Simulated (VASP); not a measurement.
# Nb2SiO (P4/mmm) in VASP: further runs

Nb2SiO is run at these levels: PBE; tasks: single point, relaxation of cell and atoms.

All numbers are computed with VASP 6.6.1; they aren't measurements. Logs are shortened: lines on timing, memory, paths and dates and some standing lists are left out, and cuts for length are marked.

## 1. The cell of the first run

Symmetry: P4/mmm, No. 123, tetragonal system. Conventional cell: a = 4.201 Å, b = 4.201 Å, c = 3.404 Å, α = 90.00°, β = 90.00°, γ = 90.00°. Nb (site symmetry mmm) has 2 O at 2.10 Å and 4 Si at 2.70 Å within 2.8 Å. Within 3.6 Å of Si (site symmetry 4/mmm) lie 8 Nb at 2.70 Å and 2 Si at 3.40 Å and 8 O at 3.42 Å. O (site symmetry 4/mmm) has 4 Nb at 2.10 Å within 2.8 Å.

The cell was generated, and may not be a known phase.

## 2. Single point, PBE

INCAR

```
PREC     = Accurate       # precision mode
ENCUT    = 600            # plane-wave cutoff, eV
EDIFF    = 1E-6           # SCF threshold, eV
ISMEAR   = 0              # smearing method
SIGMA    = 0.15           # smearing width, eV
LREAL    = F              # projectors in reciprocal space
LASPH    = T              # aspherical terms in the spheres
NELM     = 120            # most SCF steps
ALGO     = Normal         # electronic algorithm
ISIF     = 2              # what is computed and relaxed
LWAVE    = F              # write WAVECAR
LCHARG   = F              # write CHGCAR
GGA      = PE             # functional
NBANDS   = 26             # bands
GGA_COMPAT= F
```

KPOINTS

```
regular mesh
0
Gamma
  4 4 4
```

POSCAR

```
Nb2SiO
1.0
    4.2007428526      0.0000000000      0.0000000000
    0.0000000000      4.2007428526      0.0000000000
    0.0000000000      0.0000000000      3.4042098589
Nb Si O
2 1 1
Direct
    0.0000000000      0.5000000000      0.5000000000
    0.5000000000      0.0000000000      0.5000000000
    0.0000000000      0.0000000000      0.0000000000
    0.5000000000      0.5000000000      0.5000000000
```

Potentials or basis: VASP PAW PBE potentials, release 64 (Nb_sv, Si, O).

The run is started by

```
cat potpaw_PBE.64/Nb_sv/POTCAR potpaw_PBE.64/Si/POTCAR potpaw_PBE.64/O/POTCAR > POTCAR
mpirun -np 1 vasp_std > vasp.out
```

OUTCAR:

```text
PREC = Accurate
   ENCUT = 600
   EDIFF = 1E-6
   ISMEAR = 0
   LREAL = F
   LASPH = T
   NELM = 120
   ISIF = 2
   GGA = PE

 ion  position               nearest neighbor table
   1  0.000  0.500  0.500-   4 2.10   4 2.10   3 2.70   3 2.70   3 2.70   3 2.70   2 2.97   2 2.97
                             2 2.97   2 2.97
   2  0.500  0.000  0.500-   4 2.10   4 2.10   3 2.70   3 2.70   3 2.70   3 2.70   1 2.97   1 2.97
                             1 2.97   1 2.97
   3  0.000  0.000  0.000-   1 2.70   2 2.70   1 2.70   2 2.70   1 2.70   1 2.70   2 2.70   2 2.70

   4  0.500  0.500  0.500-   1 2.10   2 2.10   2 2.10   1 2.10

  LATTYP: Found a simple tetragonal cell.
 ALAT       =     4.2007428526
 C/A-ratio  =     0.8103828247

  Lattice vectors:

 A1 = (   4.2007428526,   0.0000000000,   0.0000000000)
 A2 = (   0.0000000000,   4.2007428526,   0.0000000000)
 A3 = (   0.0000000000,   0.0000000000,   3.4042098589)

Analysis of symmetry for initial positions (statically):
=====================================================================
 Subroutine PRICEL returns:
 Original cell was already a primitive cell.

 Routine SETGRP: Setting up the symmetry group for a
 simple tetragonal supercell.

 Subroutine GETGRP returns: Found 16 space group operations
 (whereof 16 operations were pure point group operations)
 out of a pool of 16 trial point group operations.

The static configuration has the point symmetry D_4h.

Analysis of symmetry for dynamics (positions and initial velocities):
=====================================================================
 Subroutine PRICEL returns:
 Original cell was already a primitive cell.

 Routine SETGRP: Setting up the symmetry group for a
 simple tetragonal supercell.

 Subroutine GETGRP returns: Found 16 space group operations
 (whereof 16 operations were pure point group operations)
 out of a pool of 16 trial point group operations.

The dynamic configuration has the point symmetry D_4h.

 Subroutine INISYM returns: Found 16 space group operations
 (whereof 16 operations are pure point group operations),
 and found     1 'primitive' translations

----------------------------------------------------------------------------------------

                                     Primitive cell

  volume of cell :      60.0715

  direct lattice vectors                    reciprocal lattice vectors
     4.200742853  0.000000000  0.000000000     0.238053134  0.000000000  0.000000000
     0.000000000  4.200742853  0.000000000     0.000000000  0.238053134  0.000000000
     0.000000000  0.000000000  3.404209859     0.000000000  0.000000000  0.293753923

  length of vectors
     4.200742853  4.200742853  3.404209859     0.238053134  0.238053134  0.293753923

  position of ions in fractional coordinates (direct lattice)
     0.000000000  0.500000000  0.500000000
     0.500000000  0.000000000  0.500000000
     0.000000000  0.000000000  0.000000000
     0.500000000  0.500000000  0.500000000

  ion indices of the primitive-cell ions
   primitive index   ion index
                 1           1
                 2           2
                 3           3
                 4           4

----------------------------------------------------------------------------------------

 KPOINTS: regular mesh

Automatic generation of k-mesh.
 Grid dimensions read from file:
 generate k-points for:    4    4    4

 Generating k-lattice:

  Cartesian coordinates                     Fractional coordinates (reciprocal lattice)
     0.059513283  0.000000000  0.000000000     0.250000000  0.000000000  0.000000000
     0.000000000  0.059513283  0.000000000     0.000000000  0.250000000  0.000000000
     0.000000000  0.000000000  0.073438481     0.000000000  0.000000000  0.250000000

  Length of vectors
     0.059513283  0.059513283  0.073438481

  Shift w.r.t. Gamma in fractional coordinates (k-lattice)
     0.000000000  0.000000000  0.000000000

 Subroutine IBZKPT returns following result:
 ===========================================

 Found     18 irreducible k-points:

 Following reciprocal coordinates:
            Coordinates               Weight
  0.000000  0.000000  0.000000      1.000000
  0.250000  0.000000  0.000000      4.000000
  0.500000  0.000000  0.000000      2.000000
  0.250000  0.250000  0.000000      4.000000
  0.500000  0.250000  0.000000      4.000000
  0.500000  0.500000  0.000000      1.000000
[... 10 lines left out ...]
  0.500000  0.250000  0.500000      4.000000
  0.500000  0.500000  0.500000      1.000000
   k-points           NKPTS =     18   k-points in BZ     NKDIM =     18   number of bands    NBANDS=     26
   number of dos      NEDOS =    301   number of ions     NIONS =      4
   total plane-waves  NPLWV =  36288
   dimension x,y,z NGX =    36 NGY =   36 NGZ =   28
   dimension x,y,z NGXF=    72 NGYF=   72 NGZF=   56
   ions per type =               2   1   1
   NGX,Y,Z   is equivalent  to a cutoff of  14.25, 14.25, 13.67 a.u.
   NGXF,Y,Z  is equivalent  to a cutoff of  28.49, 28.49, 27.35 a.u.
 SYSTEM =  unknown system
   PREC   = accura    normal or accurate (medium, high low for compatibility)
   ISTART =      0    job   : 0-new  1-cont  2-samecut
   ICHARG =      2    charge: 1-file 2-atom 10-const
   ISPIN  =      1    spin polarized calculation?
   LNONCOLLINEAR =      F non collinear calculations
   LSORBIT =      F    spin-orbit coupling
   LASPH  =      T    aspherical Exc in radial PAW
   ENCUT  =  600.0 eV  44.10 Ry    6.64 a.u.   8.39  8.39  6.80*2*pi/ulx,y,z
   NELM   =    120;   NELMIN=  2; NELMDL= -5     # of ELM steps
   EDIFF  = 0.1E-05   stopping-criterion for ELM
   LREAL  =      F    real-space projection
[... 7 lines left out ...]
   TEBEG  =    0.0;   TEEND  =   0.0 temperature during run
   PSTRESS=    0.0 pullay stress
   NELECT =      36.0000    total number of electrons
   NUPDOWN=      -1.0000    fix difference up-down
   EMIN   =  10.00;   EMAX   =-10.00  energy-range for DOS
   EFERMI =   0.00;   METHOD = LEGACY
   ISMEAR =     0;   SIGMA  =   0.15  broadening in eV -4-tet -1-fermi 0-gaus
   EFERMI_NEDOS =   21; number of points for ismear=-14 and -15
   IALGO  =     38    algorithm
   IMIX   =      4    mixing-type and parameters
     AMIX     =   0.40;   BMIX     =  1.00
     AMIX_MAG =   1.60;   BMIX_MAG =  1.00
  volume/ion in A,a.u.               =      15.02       101.35
  Fermi-wavevector in a.u.,A,eV,Ry     =   1.380234  2.608265 25.919735  1.905047
  Thomas-Fermi vector in A             =   2.505130
   LORBIT       =      0    0 simple, 1 ext, 2 COOP (PROOUT), +10 PAW based schemes
   GGA     = PE    functional components
   LHFCALC =     F    Hartree Fock is set to
   AEXX    =    0.0000 exact exchange contribution
   IVDW    =     0    specifies the selected vdW correction
   LEPSILON=     F    determine dielectric tensor
   LRPA    =     F    only Hartree local field effects (RPA)
 non-spin polarized calculation
 Gauss-broadening in eV      SIGMA  =   0.15
  energy-cutoff  :      600.00
  volume of cell :       60.07
 maximum number of plane-waves:      2026
 NGX is ok and might be reduce to    36
   NGX = 17   NGY = 17   NGZ = 13

 number of electron      36.0000003 magnetization

 Free energy of the ion-electron system (eV)
  ---------------------------------------------------
  ext. energy  EPLUGINS =         0.00000000
  ---------------------------------------------------
  free energy    TOTEN  =       -35.12060682 eV

  energy without entropy =      -35.08599325  energy(sigma->0) =      -35.10330004

 E-fermi :  10.1641     XC(G=0): -11.7344

 val. band max:       10.0927520662   @ k =   0.0000   0.0000   0.2500
 cond. band min:      10.1840029245   @ k =   0.2500   0.0000   0.0000
 fundamental gap:      0.0912508583
 Fermi energy:        10.1640857755

 k-point     1 :       0.0000    0.0000    0.0000
  band No.  band energies     occupation
      1     -45.3302      2.00000
      2     -45.1826      2.00000
      3     -21.7891      2.00000
      4     -21.7891      2.00000
      5     -21.3386      2.00000
      6     -21.1915      2.00000
[... 18 lines left out ...]
     25      13.5185      0.00000
     26      14.6336      0.00000

 k-point     2 :       0.2500    0.0000    0.0000
  band No.  band energies     occupation
      1     -45.3083      2.00000
      2     -45.2039      2.00000
      3     -21.7838      2.00000
      4     -21.7257      2.00000
      5     -21.3163      2.00000
      6     -21.2122      2.00000
[... 18 lines left out ...]
     25      14.1905      0.00000
     26      14.3667      0.00000

 k-point     3 :       0.5000    0.0000    0.0000
  band No.  band energies     occupation
      1     -45.2561      2.00000
      2     -45.2553      2.00000
      3     -21.7741      2.00000
      4     -21.6451      2.00000
      5     -21.2641      2.00000
      6     -21.2627      2.00000
[... 18 lines left out ...]
     25      14.0106      0.00000
     26      16.5442      0.00000

 k-point     4 :       0.2500    0.2500    0.0000
  band No.  band energies     occupation
      1     -45.2924      2.00000
      2     -45.2186      2.00000
      3     -22.0153      2.00000
      4     -21.4710      2.00000
      5     -21.3223      2.00000
      6     -21.3000      2.00000
[... 18 lines left out ...]
     25      14.7029      0.00000
     26      15.1661      0.00000

 k-point     5 :       0.5000    0.2500    0.0000
  band No.  band energies     occupation
      1     -45.2552      2.00000
      2     -45.2548      2.00000
      3     -22.1216      2.00000
      4     -21.4425      2.00000
      5     -21.3322      2.00000
      6     -21.2626      2.00000
[... 18 lines left out ...]
     25      15.9964      0.00000
     26      16.4288      0.00000

 k-point     6 :       0.5000    0.5000    0.0000
  band No.  band energies     occupation
      1     -45.2543      2.00000
      2     -45.2543      2.00000
      3     -22.2966      2.00000
      4     -21.5580      2.00000
      5     -21.2611      2.00000
      6     -21.2611      2.00000
[... 253 lines left out ...]
 k-point    15 :       0.5000    0.0000    0.5000
  band No.  band energies     occupation
      1     -45.2437      2.00000
      2     -45.2427      2.00000
      3     -21.7542      2.00000
      4     -21.6282      2.00000
      5     -21.4477      2.00000
      6     -21.4468      2.00000
[... 18 lines left out ...]
     25      15.3944      0.00000
     26      16.0926      0.00000

 k-point    16 :       0.2500    0.2500    0.5000
  band No.  band energies     occupation
      1     -45.2796      2.00000
      2     -45.2065      2.00000
      3     -21.9920      2.00000
      4     -21.4931      2.00000
      5     -21.4548      2.00000
      6     -21.4009      2.00000
[... 18 lines left out ...]
     25      14.6179      0.00000
     26      15.5254      0.00000

 k-point    17 :       0.5000    0.2500    0.5000
  band No.  band energies     occupation
      1     -45.2428      2.00000
      2     -45.2423      2.00000
      3     -22.0976      2.00000
      4     -21.4453      2.00000
      5     -21.4448      2.00000
      6     -21.4084      2.00000
[... 18 lines left out ...]
     25      15.3449      0.00000
     26      15.3458      0.00000

 k-point    18 :       0.5000    0.5000    0.5000
  band No.  band energies     occupation
      1     -45.2419      2.00000
      2     -45.2419      2.00000
      3     -22.2704      2.00000
      4     -21.5199      2.00000
      5     -21.4428      2.00000
      6     -21.4428      2.00000
[... 18 lines left out ...]
     25      14.6140      0.00000
     26      14.9586      0.00000

------------------------ aborting loop because EDIFF is reached ----------------------------------------

  FORCE on cell =-STRESS in cart. coord.  units (eV):
  Direction    XX          YY          ZZ          XY          YZ          ZX
  --------------------------------------------------------------------------------------
  -------------------------------------------------------------------------------------
  Total        0.1242413      0.1242413     -0.0496595      0.0000000     -0.0000000      0.0000000
  in kB        3.3136603      3.3136603     -1.3244757      0.0000000     -0.0000000      0.0000000
  external PRESSURE =       1.7676150 kB  Pullay stress =       0.0000000 kB

 VOLUME and BASIS-vectors are now :
 -----------------------------------------------------------------------------
  energy-cutoff  :      600.00
  volume of cell :       60.07
      direct lattice vectors                 reciprocal lattice vectors
     4.200742853  0.000000000  0.000000000     0.238053134  0.000000000  0.000000000
     0.000000000  4.200742853  0.000000000     0.000000000  0.238053134  0.000000000
     0.000000000  0.000000000  3.404209859     0.000000000  0.000000000  0.293753923

 POSITION                                       TOTAL-FORCE (eV/Angst)
 -----------------------------------------------------------------------------------
      0.00000      2.10037      1.70210         0.000000      0.000000      0.000000
      2.10037      0.00000      1.70210         0.000000      0.000000      0.000000
      0.00000      0.00000      0.00000         0.000000      0.000000      0.000000
      2.10037      2.10037      1.70210         0.000000      0.000000      0.000000
 -----------------------------------------------------------------------------------
    total drift:                                0.000000     -0.000000      0.000000

  FREE ENERGIE OF THE ION-ELECTRON SYSTEM (eV)
  ---------------------------------------------------
  free  energy   TOTEN  =       -35.1206068182 eV

  energy  without entropy=      -35.0859932520  energy(sigma->0) =      -35.10330004
```

It took 39 s on 1 thread of Intel Xeon 8481C, shared host; peak memory 0.2 GiB.

Results:

```
Free energy            : -35.1206 eV
Pressure               : 0.2 GPa
Band gap on the k mesh : zero (bands 18 and 19 overlap by 0.88 eV)
```

Stress tensor (GPa, compression positive):
```
 0.33  0.00  0.00
 0.00  0.33  0.00
 0.00  0.00 -0.13
```

Caveat: the k points lie up to 0.46 Å⁻¹ apart, too coarse for converged energies and pressures of a metal.

## 3. Single point, PBE

This run uses another cell than the first one, of 14.39 Å³/atom.

INCAR

```
SYSTEM = Nb2SiO
  ALGO = Normal
  EDIFF = 1E-6
  ENCUT = 600
  GGA = PE
  GGA_COMPAT = .False.
  ISIF = 2
  ISMEAR = 0
  LASPH = .True.
  LCHARG = .True.
  LELF = .True.
  LREAL = .False.
  LVHAR = .True.
  LWAVE = .False.
  NBANDS = 26
  NELM = 120
  PREC = Accurate
  SIGMA = 0.15
```

KPOINTS

```
k-points
0
Gamma
  4 4 3
  0 0 0
```

POSCAR

```
Nb2SiO
1.0
    3.4323274806      0.0000000000      0.0000000000
    0.0000000000      3.4323274806      0.0000000000
    0.0000000000      0.0000000000      4.8862010182
Nb Si O
2 1 1
Direct
    0.0000000000      0.0000000000      0.0000000000
    0.5000000000      0.5000000000      0.5000000000
    0.5000000000      0.5000000000      0.0000000000
    0.0000000000      0.0000000000      0.5000000000
```

Potentials or basis: VASP PAW PBE potentials, release 64 (Nb_sv, Si, O).

The run is started by

```
cat potpaw_PBE.64/Nb_sv/POTCAR potpaw_PBE.64/Si/POTCAR potpaw_PBE.64/O/POTCAR > POTCAR
mpirun -np 1 vasp_std > vasp.out
```

Wall time 24 s (1 thread of Intel Xeon 8481C, shared host); peak memory 0.18 GiB.

The run converged. Its results:

| Quantity | Value |
| --- | --- |
| Free energy | -32.7393 eV |
| Pressure | -0.1 GPa |
| Band gap on the k mesh | zero (bands 18 and 19 overlap by 1.36 eV) |

Stress tensor (GPa, compression positive):
```
 0.01  0.00  0.00
 0.00  0.01  0.00
 0.00  0.00 -0.39
```

Levels at points of the mesh, in eV from the Fermi level:
```csv
k point,band 14,band 15,band 16,band 17,band 18,band 19,band 20,band 21,band 22,band 23
"(0.00, 0.00, 0.00)",-3.83,-1.50,-1.50,-1.47,-1.05,-0.75,-0.67,-0.03,0.94,1.49
"(0.50, 0.00, 0.00)",-5.70,-3.60,-3.45,-0.68,-0.06,0.46,0.58,0.93,1.95,2.16
"(0.50, 0.50, 0.00)",-3.73,-3.73,-1.86,-1.86,0.25,0.26,0.72,1.02,1.84,2.01
```

Caveat: the k points lie up to 0.46 Å⁻¹ apart, too coarse for converged energies and pressures of a metal.

## 4. Relaxation of cell and atoms, PBE

This run uses another cell than the first one, of 15.21 Å³/atom.

INCAR

```
SYSTEM = Nb2SiO
PREC = Accurate
ENCUT = 600
EDIFF = 1E-7
ISMEAR = 0
SIGMA = 0.15
LREAL = .False.
LASPH = .True.
NELM = 120
ALGO = Normal
ISIF = 3
LWAVE = .False.
LCHARG = .False.
GGA = PE
IBRION = 2
NSW = 36
EDIFFG = -0.08
GGA_COMPAT = .False.
NELMIN = 4
```

KPOINTS

```
Automatic mesh
0
Gamma
  4 4 3
  0 0 0
```

POSCAR

```
Nb2SiO
1.0
    3.7356684900      0.0000000000      0.0000000000
    0.0000000000      3.7356684900      0.0000000000
    0.0000000000      0.0000000000      4.3609161400
Nb Si O
2 1 1
Direct
    0.5000000000      0.5000000000      0.5000000000
    0.0000000000      0.0000000000      0.0000000000
    0.5000000000      0.5000000000      0.0000000000
    0.0000000000      0.0000000000      0.5000000000
```

The run is started by

```
cat potpaw_PBE.64/Nb_sv/POTCAR potpaw_PBE.64/Si/POTCAR potpaw_PBE.64/O/POTCAR > POTCAR
mpirun -np 1 vasp_std > vasp.out
```

Run time: 3.9 min. Hardware: 1 thread of Intel Xeon 8481C, shared host; peak memory 0.19 GiB.

Results (log left out):

```
Free energy                           : -32.7420 eV
Relaxed volume                        : 14.38 Å³/atom
Relaxed cell                          : a = 3.434 Å, b = 3.434 Å, c = 4.876 Å, α = 90.00°, β = 90.00°, γ = 90.00°
Space group after relaxing (to 0.1 Å) : P4/mmm (No. 123)
Energy gained by relaxing             : 355.3 meV/atom
Ionic steps                           : 7
Pressure after relaxing               : 0.0 GPa
Band gap on the k mesh                : zero (bands 18 and 19 overlap by 1.37 eV)
```

Stress tensor (GPa, compression positive):
```
-0.07  0.00  0.00
 0.00 -0.07  0.00
 0.00  0.00  0.18
```

The path:
```csv
step,energy change (eV),largest force (eV/Å),pressure (GPa),volume (Å³)
1,0.0000,0.0000,2.73,60.86
2,-1.1977,0.0000,-9.34,61.78
3,-1.2746,0.0000,-10.26,61.79
4,-1.2371,0.0000,12.57,54.05
5,-1.4128,0.0000,-1.11,57.94
6,-1.4129,0.0000,-0.90,57.87
7,-1.4212,0.0000,0.01,57.52
```

Final structure:
```yaml
crystal:
  lattice:
    - [3.43440, 0.00000, 0.00000]
    - [0.00000, 3.43440, 0.00000]
    - [0.00000, 0.00000, 4.87624]
  atoms:
    - { symbol: Nb, position: [0.50000, 0.50000, 0.50000] }
    - { symbol: Nb, position: [0.00000, 0.00000, 0.00000] }
    - { symbol: Si, position: [0.50000, 0.50000, 0.00000] }
    - { symbol: O, position: [0.00000, 0.00000, 0.50000] }
```

Levels at points of the mesh, in eV from the Fermi level:
| k point | band 15 | band 16 | band 17 | band 18 | band 19 | band 20 | band 21 | band 22 |
| --- | --- | --- | --- | --- | --- | --- | --- | --- |
| (0.00, 0.00, 0.00) | -1.51 | -1.51 | -1.46 | -1.04 | -0.75 | -0.66 | -0.02 | 0.95 |
| (0.50, 0.00, 0.00) | -3.59 | -3.46 | -0.69 | -0.07 | 0.45 | 0.57 | 0.94 | 1.96 |
| (0.50, 0.50, 0.00) | -3.74 | -1.86 | -1.86 | 0.25 | 0.28 | 0.71 | 1.02 | 2.02 |

Caveat: the k points lie up to 0.46 Å⁻¹ apart in the final cell, too coarse for converged energies and pressures of a metal.

## 5. Summary

| task | cell | k mesh | gap on the mesh (eV) | pressure (GPa) |
| --- | --- | --- | --- | --- |
| single point | a = 4.201, b = 4.201, c = 3.404 Å, 4 atoms, atomic positions A | 4 × 4 × 4 | none | 0.2 |
| single point | a = 3.432, b = 3.432, c = 4.886 Å, 4 atoms, atomic positions B | 4 × 4 × 3 | none | -0.1 |
| relaxation of cell and atoms | relaxed from a = 3.736, b = 3.736, c = 4.361 Å, 4 atoms, atomic positions B | 4 × 4 × 3 | none | 0.0 |

Alike in all rows: level PBE; potentials or basis VASP PAW PBE potentials, release 64 (Nb_sv, Si, O); no spin polarisation; cutoff (eV) 600; smearing gaussian 0.15 eV.

Caveats: all runs use coarse meshes.

Total energies depend on the potentials used, so only differences within one code and one set of settings carry meaning.

The gap in the log of VASP goes by the Fermi energy; the results here count the filled bands.